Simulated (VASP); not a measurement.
# AlAs (F-43m) in VASP: a series of runs, part 2 of 2

VASP 6.6.1. Earlier steps stand in the parts before.

### 3 Single point, PBE+D3(BJ)

This run uses another cell than the first one, of 22.72 Å³/atom.

Contents of INCAR:

```
SYSTEM = AlAs
PREC     = Accurate       ! precision mode
ENCUT    = 500            ! plane-wave cutoff, eV
EDIFF    = 1E-6           ! SCF threshold, eV
ISMEAR   = 0              ! smearing method
SIGMA    = 0.01           ! smearing width, eV
LREAL    = .FALSE.        ! projectors in reciprocal space
LASPH    = .TRUE.         ! aspherical terms in the spheres
NELM     = 120            ! most SCF steps
ALGO     = Normal         ! electronic algorithm
ISIF     = 2              ! what is computed and relaxed
LWAVE    = .FALSE.        ! write WAVECAR
LCHARG   = .FALSE.        ! write CHGCAR
GGA      = PE             ! functional
IVDW     = 12             ! dispersion correction
NBANDS   = 11             ! bands
GGA_COMPAT= .FALSE.
```

Contents of KPOINTS:

```
regular mesh
0
G
  6 6 6
  0 0 0
```

Contents of POSCAR:

```
AlAs
1.0
    0.0000000000      2.8322835996      2.8322835996
    2.8322835996      0.0000000000      2.8322835996
    2.8322835996      2.8322835996      0.0000000000
Al As
1 1
Direct
    0.0000000000      0.0000000000      0.0000000000
    0.7500000000      0.7500000000      0.7500000000
```

Potentials or basis: VASP PAW PBE potentials, release 64 (Al, As).

Command:

```sh
cat potpaw_PBE.64/Al/POTCAR potpaw_PBE.64/As/POTCAR > POTCAR
mpirun -np 1 vasp_std > vasp.out
```

OUTCAR:

```text
SYSTEM = AlAs
   PREC = Accurate
   ENCUT = 500
   EDIFF = 1E-6
   ISMEAR = 0
   LREAL = .FALSE.
   LASPH = .TRUE.
   NELM = 120
   ISIF = 2
   GGA = PE
   IVDW = 12
 IVDW          = 12

 ion  position               nearest neighbor table
   1  0.000  0.000  0.000-   2 2.45   2 2.45   2 2.45   2 2.45
   2  0.750  0.750  0.750-   1 2.45   1 2.45   1 2.45   1 2.45

  LATTYP: Found a face centered cubic cell.
 ALAT       =     5.6645671992

  Lattice vectors:

 A1 = (   0.0000000000,   2.8322835996,   2.8322835996)
 A2 = (   2.8322835996,   0.0000000000,   2.8322835996)
 A3 = (   2.8322835996,   2.8322835996,   0.0000000000)

Analysis of symmetry for initial positions (statically):
=====================================================================
 Subroutine PRICEL returns:
 Original cell was already a primitive cell.

 Routine SETGRP: Setting up the symmetry group for a
 face centered cubic supercell.

 Subroutine GETGRP returns: Found 24 space group operations
 (whereof 24 operations were pure point group operations)
 out of a pool of 48 trial point group operations.

The static configuration has the point symmetry T_d .

Analysis of symmetry for dynamics (positions and initial velocities):
=====================================================================
 Subroutine PRICEL returns:
 Original cell was already a primitive cell.

 Routine SETGRP: Setting up the symmetry group for a
 face centered cubic supercell.

 Subroutine GETGRP returns: Found 24 space group operations
 (whereof 24 operations were pure point group operations)
 out of a pool of 48 trial point group operations.

The dynamic configuration has the point symmetry T_d .

 Subroutine INISYM returns: Found 24 space group operations
 (whereof 24 operations are pure point group operations),
 and found     1 'primitive' translations

----------------------------------------------------------------------------------------

                                     Primitive cell

  volume of cell :      45.4402

  direct lattice vectors                    reciprocal lattice vectors
     0.000000000  2.832283600  2.832283600    -0.176535994  0.176535994  0.176535994
     2.832283600  0.000000000  2.832283600     0.176535994 -0.176535994  0.176535994
     2.832283600  2.832283600  0.000000000     0.176535994  0.176535994 -0.176535994

  length of vectors
     4.005453879  4.005453879  4.005453879     0.305769311  0.305769311  0.305769311

  position of ions in fractional coordinates (direct lattice)
     0.000000000  0.000000000  0.000000000
     0.750000000  0.750000000  0.750000000

  ion indices of the primitive-cell ions
   primitive index   ion index
                 1           1
                 2           2

----------------------------------------------------------------------------------------

 KPOINTS: regular mesh

Automatic generation of k-mesh.
 Grid dimensions read from file:
 generate k-points for:    6    6    6

 Generating k-lattice:

  Cartesian coordinates                     Fractional coordinates (reciprocal lattice)
    -0.029422666  0.029422666  0.029422666     0.166666667  0.000000000  0.000000000
     0.029422666 -0.029422666  0.029422666     0.000000000  0.166666667  0.000000000
     0.029422666  0.029422666 -0.029422666     0.000000000  0.000000000  0.166666667

  Length of vectors
     0.050961552  0.050961552  0.050961552

  Shift w.r.t. Gamma in fractional coordinates (k-lattice)
     0.000000000  0.000000000  0.000000000

 Subroutine IBZKPT returns following result:
 ===========================================

 Found     16 irreducible k-points:

 Following reciprocal coordinates:
            Coordinates               Weight
  0.000000  0.000000  0.000000      1.000000
  0.166667  0.000000  0.000000      8.000000
  0.333333  0.000000  0.000000      8.000000
  0.500000  0.000000  0.000000      4.000000
  0.166667  0.166667  0.000000      6.000000
  0.333333  0.166667  0.000000     24.000000
[... 8 lines left out ...]
 -0.333333  0.333333  0.166667     24.000000
 -0.333333  0.500000  0.166667     12.000000
   k-points           NKPTS =     16   k-points in BZ     NKDIM =     16   number of bands    NBANDS=     11
   number of dos      NEDOS =    301   number of ions     NIONS =      2
   total plane-waves  NPLWV =  27000
   dimension x,y,z NGX =    30 NGY =   30 NGZ =   30
   dimension x,y,z NGXF=    60 NGYF=   60 NGZF=   60
   ions per type =               1   1
   NGX,Y,Z   is equivalent  to a cutoff of  12.45, 12.45, 12.45 a.u.
   NGXF,Y,Z  is equivalent  to a cutoff of  24.90, 24.90, 24.90 a.u.
 SYSTEM =  AlAs
   PREC   = accura    normal or accurate (medium, high low for compatibility)
   ISTART =      0    job   : 0-new  1-cont  2-samecut
   ICHARG =      2    charge: 1-file 2-atom 10-const
   ISPIN  =      1    spin polarized calculation?
   LNONCOLLINEAR =      F non collinear calculations
   LSORBIT =      F    spin-orbit coupling
   LASPH  =      T    aspherical Exc in radial PAW
   ENCUT  =  500.0 eV  36.75 Ry    6.06 a.u.   7.30  7.30  7.30*2*pi/ulx,y,z
   NELM   =    120;   NELMIN=  2; NELMDL= -5     # of ELM steps
   EDIFF  = 0.1E-05   stopping-criterion for ELM
   LREAL  =      F    real-space projection
   EDIFFG = 0.1E-04   stopping-criterion for IOM
   NSW    =      0    number of steps for IOM
   IBRION =     -1    ionic relax: 0-MD 1-quasi-New 2-CG
   NFREE  =      0    steps in history (QN), initial steepest desc. (CG)
   ISIF   =      2    stress and relaxation
   ISYM   =      2    0-nonsym 1-usesym 2-fastsym
   POTIM  = 0.5000    time-step for ionic-motion
   TEBEG  =    0.0;   TEEND  =   0.0 temperature during run
   PSTRESS=    0.0 pullay stress
   NELECT =       8.0000    total number of electrons
   NUPDOWN=      -1.0000    fix difference up-down
   EMIN   =  10.00;   EMAX   =-10.00  energy-range for DOS
   EFERMI =   0.00;   METHOD = LEGACY
   ISMEAR =     0;   SIGMA  =   0.01  broadening in eV -4-tet -1-fermi 0-gaus
   EFERMI_NEDOS =   21; number of points for ismear=-14 and -15
   IALGO  =     38    algorithm
   IMIX   =      4    mixing-type and parameters
     AMIX     =   0.40;   BMIX     =  1.00
     AMIX_MAG =   1.60;   BMIX_MAG =  1.00
  volume/ion in A,a.u.               =      22.72       153.32
  Fermi-wavevector in a.u.,A,eV,Ry     =   0.917539  1.733898 11.454455  0.841879
  Thomas-Fermi vector in A             =   2.042520
   LORBIT       =      0    0 simple, 1 ext, 2 COOP (PROOUT), +10 PAW based schemes
   GGA     = PE    functional components
   LHFCALC =     F    Hartree Fock is set to
   AEXX    =    0.0000 exact exchange contribution
   IVDW    =    12    specifies the selected vdW correction
   LEPSILON=     F    determine dielectric tensor
   LRPA    =     F    only Hartree local field effects (RPA)
 non-spin polarized calculation
 Gauss-broadening in eV      SIGMA  =   0.01
  energy-cutoff  :      500.00
  volume of cell :       45.44
 maximum number of plane-waves:      1167
 NGX is ok and might be reduce to    30

 number of electron       8.0000000 magnetization

 Free energy of the ion-electron system (eV)
  ---------------------------------------------------
  ext. energy  EPLUGINS =         0.00000000
  ---------------------------------------------------
  free energy    TOTEN  =        -9.36442858 eV

  energy without entropy =       -9.36442858  energy(sigma->0) =       -9.36442858

 E-fermi :   3.9785     XC(G=0):  -9.0313

 val. band max:        3.8777334022   @ k =   0.0000   0.0000   0.0000
 cond. band min:       5.3125772973   @ k =   0.5000   0.5000   0.0000
 fundamental gap:      1.4348438951
 Fermi energy:         3.9785199897

 k-point     1 :       0.0000    0.0000    0.0000
  band No.  band energies     occupation
      1      -7.9759      2.00000
      2       3.8777      2.00000
      3       3.8777      2.00000
      4       3.8777      2.00000
      5       5.9220      0.00000
      6       8.1578      0.00000
      7       8.1578      0.00000
      8       8.1578      0.00000
      9      12.7355      0.00000
     10      12.8818      0.00000
     11      12.8818      0.00000
[... 197 lines left out ...]
 k-point    16 :      -0.3333    0.5000    0.1667
  band No.  band energies     occupation
      1      -5.9851      2.00000
      2      -1.3138      2.00000
      3       0.9467      2.00000
      4       1.1926      2.00000
      5       7.0465      0.00000
      6       7.9856      0.00000
      7      10.9926      0.00000
      8      11.6917      0.00000
      9      14.4569      0.00000
     10      16.1560      0.00000
     11      16.4340      0.00000

------------------------ aborting loop because EDIFF is reached ----------------------------------------

 Edisp (eV)   -0.63298

 E8    (eV) :    -0.2766

  FORCE on cell =-STRESS in cart. coord.  units (eV):
  Direction    XX          YY          ZZ          XY          YZ          ZX
  --------------------------------------------------------------------------------------
  -------------------------------------------------------------------------------------
  Total       0.05865     0.05865     0.05865     0.00000     0.00000    -0.00000
  in kB       2.06779     2.06779     2.06779     0.00000     0.00000    -0.00000
  external pressure =        2.07 kB  Pullay stress =        0.00 kB

 VOLUME and BASIS-vectors are now :
 -----------------------------------------------------------------------------
  energy-cutoff  :      500.00
  volume of cell :       45.44
      direct lattice vectors                 reciprocal lattice vectors
     0.000000000  2.832283600  2.832283600    -0.176535994  0.176535994  0.176535994
     2.832283600  0.000000000  2.832283600     0.176535994 -0.176535994  0.176535994
     2.832283600  2.832283600  0.000000000     0.176535994  0.176535994 -0.176535994

 POSITION                                       TOTAL-FORCE (eV/Angst)
 -----------------------------------------------------------------------------------
      0.00000      0.00000      0.00000         0.000000      0.000000      0.000000
      4.24843      4.24843      4.24843        -0.000000     -0.000000     -0.000000
 -----------------------------------------------------------------------------------
    total drift:                                0.000000      0.000000      0.000000

  FREE ENERGIE OF THE ION-ELECTRON SYSTEM (eV)
  ---------------------------------------------------
  free  energy   TOTEN  =        -9.9974064432 eV

  energy  without entropy=       -9.9974064432  energy(sigma->0) =       -9.99740644
```

Run time: 21 s. Hardware: 1 thread of Intel Xeon 8259CL, shared host; peak memory 0.17 GiB.

Results:

* Free energy: -9.9974 eV
* Pressure: 0.2 GPa
* Band gap on the k mesh: 1.43 eV (least direct gap 2.04 eV)
* Dispersion energy per atom: -0.316 eV

A k mesh can miss the band edges. Expect the measured gap to be larger: semilocal functionals such as PBE lack the derivative discontinuity.
